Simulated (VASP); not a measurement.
# Cd (P-1) in VASP: single point with PBE

Aim: the single point of Cd with PBE.

Everything below comes from runs of VASP 6.6.1. Logs are shortened: lines on timing, memory, paths and dates and some standing lists are left out, and cuts for length are marked.

### Step 1. The cell of the first run

The typed cell holds 2 atoms: a = 2.910 Å, b = 2.905 Å, c = 5.546 Å, α = 89.85°, β = 87.87°, γ = 60.53°.

### Step 2. Single point, PBE

Input file INCAR:

```
SYSTEM = Cd
PREC = Accurate
ENCUT = 500
EDIFF = 1E-6
ISMEAR = -1
SIGMA = 0.1
LREAL = .False.
LASPH = .True.
NELM = 120
ALGO = Normal
ISIF = 2
LWAVE = .False.
LCHARG = .False.
GGA = PE
NBANDS = 19
GGA_COMPAT = .False.
```

Input file KPOINTS:

```
Automatic mesh
0
Gamma
  7 7 3
  0.5 0.5 0
```

Input file POSCAR:

```
Cd
1.0
    1.4673260000      2.5121490000      0.0543980000
   -1.4625980000      2.5094190000      0.0040720000
    0.0949090000      0.0636620000      5.5445220000
Cd
2
Direct
    0.4340210000      0.2915230000      0.2594650000
    0.7687430000      0.5592330000      0.8404080000
```

Potentials or basis: VASP PAW PBE potentials, release 64 (Cd).

Command:

```console
$ cat potpaw_PBE.64/Cd/POTCAR > POTCAR
$ mpirun -np 1 vasp_std > vasp.out
```

OUTCAR:

```text
SYSTEM = Cd
   PREC = Accurate
   ENCUT = 500
   EDIFF = 1E-6
   ISMEAR = -1
   LREAL = .False.
   LASPH = .True.
   NELM = 120
   ISIF = 2
   GGA = PE

 ion  position               nearest neighbor table
   1  0.434  0.292  0.259-   2 2.74   2 2.93   2 2.95   2 3.58   2 3.60   2 3.74
   2  0.769  0.559  0.840-   1 2.74   1 2.93   1 2.95   1 3.58   1 3.60   1 3.74

  LATTYP: Found a triclinic cell.
 ALAT       =     2.9097933485
 B/A-ratio  =     0.9981969991
 C/A-ratio  =     1.9058740608
 COS(alpha) =     0.0027016948
 COS(beta)  =     0.0372316873
 COS(gamma) =     0.4919935120

  Lattice vectors:

 A1 = (   1.4673260000,   2.5121490000,   0.0543980000)
 A2 = (  -1.4625980000,   2.5094190000,   0.0040720000)
 A3 = (   0.0949090000,   0.0636620000,   5.5445220000)

Analysis of symmetry for initial positions (statically):
=====================================================================
 Subroutine PRICEL returns:
 Original cell was already a primitive cell.

 Routine SETGRP: Setting up the symmetry group for a
 triclinic supercell.

 Subroutine GETGRP returns: Found  2 space group operations
 (whereof  1 operations were pure point group operations)
 out of a pool of  2 trial point group operations.

The static configuration has the point symmetry C_1 .
 The point group associated with its full space group is S_2 .

Analysis of symmetry for dynamics (positions and initial velocities):
=====================================================================
 Subroutine PRICEL returns:
 Original cell was already a primitive cell.

 Routine SETGRP: Setting up the symmetry group for a
 triclinic supercell.

 Subroutine GETGRP returns: Found  2 space group operations
 (whereof  1 operations were pure point group operations)
 out of a pool of  2 trial point group operations.

The dynamic configuration has the point symmetry C_1 .
 The point group associated with its full space group is S_2 .

 Subroutine INISYM returns: Found  2 space group operations
 (whereof  1 operations are pure point group operations),
 and found     1 'primitive' translations

----------------------------------------------------------------------------------------

                                     Primitive cell

  volume of cell :      40.7703

  direct lattice vectors                    reciprocal lattice vectors
     1.467326000  2.512149000  0.054398000     0.341260008  0.198914287 -0.008125484
    -1.462598000  2.509419000  0.004072000    -0.341552689  0.199421156  0.003556821
     0.094909000  0.063662000  5.544522000    -0.003097302 -0.002098032  0.180435307

  length of vectors
     2.909793348  2.904546988  5.545699665     0.395083928  0.395524573  0.180474084

  position of ions in fractional coordinates (direct lattice)
     0.434021000  0.291523000  0.259465000
     0.768743000  0.559233000  0.840408000

  ion indices of the primitive-cell ions
   primitive index   ion index
                 1           1
                 2           2

----------------------------------------------------------------------------------------

 KPOINTS: Automatic mesh

Automatic generation of k-mesh.
 Grid dimensions read from file:
 generate k-points for:    7    7    3

 Generating k-lattice:

  Cartesian coordinates                     Fractional coordinates (reciprocal lattice)
     0.048751430  0.028416327 -0.001160783     0.142857143  0.000000000  0.000000000
    -0.048793241  0.028488737  0.000508117     0.000000000  0.142857143 -0.000000000
    -0.001032434 -0.000699344  0.060145102     0.000000000 -0.000000000  0.333333333

  Length of vectors
     0.056440561  0.056503510  0.060158028

  Shift w.r.t. Gamma in fractional coordinates (k-lattice)
     0.500000000  0.500000000  0.000000000

 Subroutine IBZKPT returns following result:
 ===========================================

 Found     74 irreducible k-points:

 Following reciprocal coordinates:
            Coordinates               Weight
  0.071429  0.071429  0.000000      2.000000
  0.214286  0.071429  0.000000      2.000000
  0.357143  0.071429 -0.000000      2.000000
  0.500000  0.071429 -0.000000      2.000000
 -0.357143  0.071429  0.000000      2.000000
 -0.214286  0.071429  0.000000      2.000000
[... 16 lines left out ...]
  0.214286  0.500000 -0.000000      2.000000
  0.357143  0.500000 -0.000000      2.000000
 [... further k-points ...]
   k-points           NKPTS =     74   k-points in BZ     NKDIM =     74   number of bands    NBANDS=     19
   number of dos      NEDOS =    301   number of ions     NIONS =      2
   total plane-waves  NPLWV =  23040
   dimension x,y,z NGX =    24 NGY =   24 NGZ =   40
   dimension x,y,z NGXF=    48 NGYF=   48 NGZF=   80
   ions per type =               2
   NGX,Y,Z   is equivalent  to a cutoff of  13.71, 13.74, 11.99 a.u.
   NGXF,Y,Z  is equivalent  to a cutoff of  27.42, 27.47, 23.98 a.u.
 SYSTEM =  Cd
   PREC   = accura    normal or accurate (medium, high low for compatibility)
   ISTART =      0    job   : 0-new  1-cont  2-samecut
   ICHARG =      2    charge: 1-file 2-atom 10-const
   ISPIN  =      1    spin polarized calculation?
   LNONCOLLINEAR =      F non collinear calculations
   LSORBIT =      F    spin-orbit coupling
   LASPH  =      T    aspherical Exc in radial PAW
   ENCUT  =  500.0 eV  36.75 Ry    6.06 a.u.   5.31  5.30 10.11*2*pi/ulx,y,z
   NELM   =    120;   NELMIN=  2; NELMDL= -5     # of ELM steps
   EDIFF  = 0.1E-05   stopping-criterion for ELM
   LREAL  =      F    real-space projection
   EDIFFG = 0.1E-04   stopping-criterion for IOM
   NSW    =      0    number of steps for IOM
   IBRION =     -1    ionic relax: 0-MD 1-quasi-New 2-CG
   NFREE  =      0    steps in history (QN), initial steepest desc. (CG)
   ISIF   =      2    stress and relaxation
   ISYM   =      2    0-nonsym 1-usesym 2-fastsym
   POTIM  = 0.5000    time-step for ionic-motion
   TEBEG  =    0.0;   TEEND  =   0.0 temperature during run
   PSTRESS=    0.0 pullay stress
   NELECT =      24.0000    total number of electrons
   NUPDOWN=      -1.0000    fix difference up-down
   EMIN   =  10.00;   EMAX   =-10.00  energy-range for DOS
   EFERMI =   0.00;   METHOD = LEGACY
   ISMEAR =    -1;   SIGMA  =   0.10  broadening in eV -4-tet -1-fermi 0-gaus
   EFERMI_NEDOS =   21; number of points for ismear=-14 and -15
   IALGO  =     38    algorithm
   IMIX   =      4    mixing-type and parameters
     AMIX     =   0.40;   BMIX     =  1.00
     AMIX_MAG =   1.60;   BMIX_MAG =  1.00
  volume/ion in A,a.u.               =      20.39       137.57
  Fermi-wavevector in a.u.,A,eV,Ry     =   1.372031  2.592763 25.612553  1.882470
  Thomas-Fermi vector in A             =   2.497675
   LORBIT       =      0    0 simple, 1 ext, 2 COOP (PROOUT), +10 PAW based schemes
   GGA     = PE    functional components
   LHFCALC =     F    Hartree Fock is set to
   AEXX    =    0.0000 exact exchange contribution
   IVDW    =     0    specifies the selected vdW correction
   LEPSILON=     F    determine dielectric tensor
   LRPA    =     F    only Hartree local field effects (RPA)
 non-spin polarized calculation
  energy-cutoff  :      500.00
  volume of cell :       40.77
 maximum number of plane-waves:      1046
 NGX is ok and might be reduce to    24

 number of electron      24.0000004 magnetization

 Free energy of the ion-electron system (eV)
  ---------------------------------------------------
  ext. energy  EPLUGINS =         0.00000000
  ---------------------------------------------------
  free energy    TOTEN  =        -1.03235880 eV

  energy without entropy =       -1.00738793  energy(sigma->0) =       -1.01987336

 E-fermi :   3.4302     XC(G=0): -11.2742

 val. band max:        3.4083734284   @ k =  -0.3571   0.3571   0.3333
 cond. band min:       3.4578926607   @ k =   0.3571  -0.3571   0.3333
 fundamental gap:      0.0495192322
 Fermi energy:         3.4301863471

 k-point     1 :       0.0714    0.0714    0.0000
  band No.  band energies     occupation
      1      -6.9507      2.00000
      2      -6.5131      2.00000
      3      -6.1892      2.00000
      4      -6.1664      2.00000
      5      -6.1588      2.00000
      6      -6.1338      2.00000
[... 11 lines left out ...]
     18      18.0951      0.00000
     19      19.6271      0.00000

 k-point     2 :       0.2143    0.0714    0.0000
  band No.  band energies     occupation
      1      -6.7547      2.00000
      2      -6.4244      2.00000
      3      -6.2943      2.00000
      4      -6.2182      2.00000
      5      -6.0232      2.00000
      6      -5.8477      2.00000
[... 11 lines left out ...]
     18      17.8674      0.00000
     19      18.5298      0.00000

 k-point     3 :       0.3571    0.0714   -0.0000
  band No.  band energies     occupation
      1      -6.9083      2.00000
      2      -6.6404      2.00000
      3      -6.5711      2.00000
      4      -6.2783      2.00000
      5      -5.8595      2.00000
      6      -5.7668      2.00000
[... 11 lines left out ...]
     18      16.8215      0.00000
     19      17.7129      0.00000

 k-point     4 :       0.5000    0.0714   -0.0000
  band No.  band energies     occupation
      1      -7.0739      2.00000
      2      -6.8256      2.00000
      3      -6.8056      2.00000
      4      -6.2940      2.00000
      5      -5.9471      2.00000
      6      -5.5971      2.00000
[... 407 lines left out ...]
     18      15.5743      0.00000
     19      17.1773      0.00000

 k-point    23 :       0.2143    0.5000   -0.0000
  band No.  band energies     occupation
      1      -6.7322      2.00000
      2      -6.6675      2.00000
      3      -6.5648      2.00000
      4      -6.2156      2.00000
      5      -5.9465      2.00000
      6      -5.8268      2.00000
[... 11 lines left out ...]
     18      12.1448      0.00000
     19      13.6160      0.00000

 k-point    24 :       0.3571    0.5000   -0.0000
  band No.  band energies     occupation
      1      -6.8859      2.00000
      2      -6.7730      2.00000
      3      -6.6257      2.00000
      4      -6.2472      2.00000
      5      -6.0563      2.00000
      6      -5.6286      2.00000
[... 11 lines left out ...]
     18      13.8244      0.00000
     19      15.0907      0.00000

 [... further k-points ...]

------------------------ aborting loop because EDIFF is reached ----------------------------------------

  FORCE on cell =-STRESS in cart. coord.  units (eV):
  Direction    XX          YY          ZZ          XY          YZ          ZX
  --------------------------------------------------------------------------------------
  -------------------------------------------------------------------------------------
  Total        2.9452056      3.7554870      3.3316077      0.0183417     -0.5745408      0.0297853
  in kB      115.7397097    147.5818806    130.9244128      0.7207871    -22.5781142      1.1704915
  external PRESSURE =     131.4153344 kB  Pullay stress =       0.0000000 kB

 VOLUME and BASIS-vectors are now :
 -----------------------------------------------------------------------------
  energy-cutoff  :      500.00
  volume of cell :       40.77
      direct lattice vectors                 reciprocal lattice vectors
     1.467326000  2.512149000  0.054398000     0.341260008  0.198914287 -0.008125484
    -1.462598000  2.509419000  0.004072000    -0.341552689  0.199421156  0.003556821
     0.094909000  0.063662000  5.544522000    -0.003097302 -0.002098032  0.180435307

 POSITION                                       TOTAL-FORCE (eV/Angst)
 -----------------------------------------------------------------------------------
      0.23509      1.83840      1.46341        -0.013340     -0.273749      1.689482
      0.38983      3.38805      4.70376         0.013340      0.273749     -1.689482
 -----------------------------------------------------------------------------------
    total drift:                               -0.000002      0.000031      0.000006

  FREE ENERGIE OF THE ION-ELECTRON SYSTEM (eV)
  ---------------------------------------------------
  free  energy   TOTEN  =        -1.0323588022 eV

  energy  without entropy=       -1.0073879265  energy(sigma->0) =       -1.01987336
```

Run time: 25 s. Hardware: 1 thread of Intel Xeon 8481C, shared host; peak memory 0.18 GiB.

What came out:

| Quantity | Value |
| --- | --- |
| Free energy | -1.0324 eV |
| Pressure | 13.1 GPa |
| Largest force | 1.712 eV/Å |
| Band gap on the k mesh | zero (bands 12 and 13 overlap by 3.86 eV) |

Forces in eV/Å, atoms in the order of the input:
```
Cd  -0.013 -0.274  1.689
Cd   0.013  0.274 -1.689
```

Caveat: the k points lie up to 0.38 Å⁻¹ apart, too coarse for converged energies and pressures of a metal; forces of over 1 eV/Å act on the atoms, so gaps and moduli don't describe the material at rest.

The gap in the log of VASP goes by the Fermi energy; the results here count the filled bands.